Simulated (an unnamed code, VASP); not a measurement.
# ScAlN2: VASP beside the unnamed code

The input INCAR:

```
ALGO = Normal
EDIFF = 1E-6
EDIFFG = -0.05
ENCUT = 600
GGA = PS
IBRION = 2
ISIF = 3
ISMEAR = 0
LASPH = True
LCHARG = False
LREAL = False
LWAVE = False
NELM = 100
NSW = 100
PREC = Accurate
SIGMA = 0.1
```

KPOINTS

```
k-points
0
Gamma
  6 6 6
```

The input POSCAR:

```
ScAlN2
1.0
   -3.3310000000      0.0000000000      0.0000000000
    0.0000000000      5.7694612400      0.0000000000
    1.6655000000     -2.8847306200     -5.1410000000
Sc Al N
2 2 4
Direct
    0.0000000000      0.3333333300      0.0000000000
    0.7500000000      0.4166666700      0.5000000000
    0.5000000000      0.8333333300      0.0000000000
    0.2500000000      0.9166666700      0.5000000000
    0.8090000000      0.1423333300      0.6180000000
    0.3090000000      0.6423333300      0.6180000000
    0.5590000000      0.2256666700      0.1180000000
    0.0590000000      0.7256666700      0.1180000000
```

Input for the unnamed code:

```yaml
crystal:
  lattice:
    - [-3.331, 0.0, 0.0]
    - [0.0, 5.76946124, 0.0]
    - [1.6655, -2.88473062, -5.141]
  atoms:
    - { symbol: Sc, position: [0.0, 0.33333333, 0.0] }
    - { symbol: Al, position: [0.5, 0.83333333, 0.0] }
    - { symbol: Sc, position: [0.75, 0.41666667, 0.5] }
    - { symbol: Al, position: [0.25, 0.91666667, 0.5] }
    - { symbol: "N", position: [0.809, 0.14233333, 0.618] }
    - { symbol: "N", position: [0.309, 0.64233333, 0.618] }
    - { symbol: "N", position: [0.559, 0.22566667, 0.118] }
    - { symbol: "N", position: [0.059, 0.72566667, 0.118] }
basis:
  ecutwfc: 420
kpoints:
  mp_grid: { grid: [6, 6, 6] }
hamiltonian:
  xc: pbesol
  pseudopotentials: { kind: paw, paw: { folder: soft_1 } }
scf:
  occupations: { method: gaussian, width: 0.1 }
output:
  forces: true
  stress: true
  eigenvalues: true
relax:
  adjacent_minimum: "off"
  f_tol: 0.05
  max_steps: 80
  cell: { stress_tol: 0.5 }
```

Alike in both runs: task relaxation of cell and atoms; functional PBEsol; k mesh 6 × 6 × 6; occupations gaussian, width 0.1 eV; no spin polarisation.

|  | VASP | unnamed code |
| --- | --- | --- |
| version | VASP 6.6.1 | unnamed code |
| potentials or method | VASP PAW PBE potentials, release 64 (Sc_sv, Al, N), cutoff 600 eV | scalar-relativistic, plane waves, PAW |
| valence electrons in the cell | 48 | 48 |

VASP gave:

```
gap on the k mesh at the Fermi level, each at its own relaxed structure (eV) : 1.41
relaxed volume (Å³/atom)                                                     : 11.47
relaxed cell length with the largest relative difference (Å)                 : 3.472
```

Q: Estimate the unnamed code's values.

A: gap on the k mesh at the Fermi level, each at its own relaxed structure (eV): 1.42; relaxed volume (Å³/atom): 11.44; relaxed cell length with the largest relative difference (Å): 3.460.

VASP's potentials were made for PBE, not for PBEsol, and the unnamed code warns of the same on its side.

Cost of the runs:

|  | VASP | unnamed code |
| --- | --- | --- |
| wall time | not given | 29 s |
| run on | 1 core | 4 threads |
| processor | Intel Xeon 6975P-C (Granite Rapids) | Intel Xeon 6975P-C (Granite Rapids) |
| launch command | `mpirun -np 1 vasp_std > vasp.out` | `dft run input.yaml --threads 4 --pin off --max-ram 12288MiB --backend cpu --events-out ev --progress --plain --runs-dir out` |

Each run was timed once on a shared host, so it is rough. The unnamed code's time covers its whole relaxation, of 11 steps. The unnamed code was a development build.
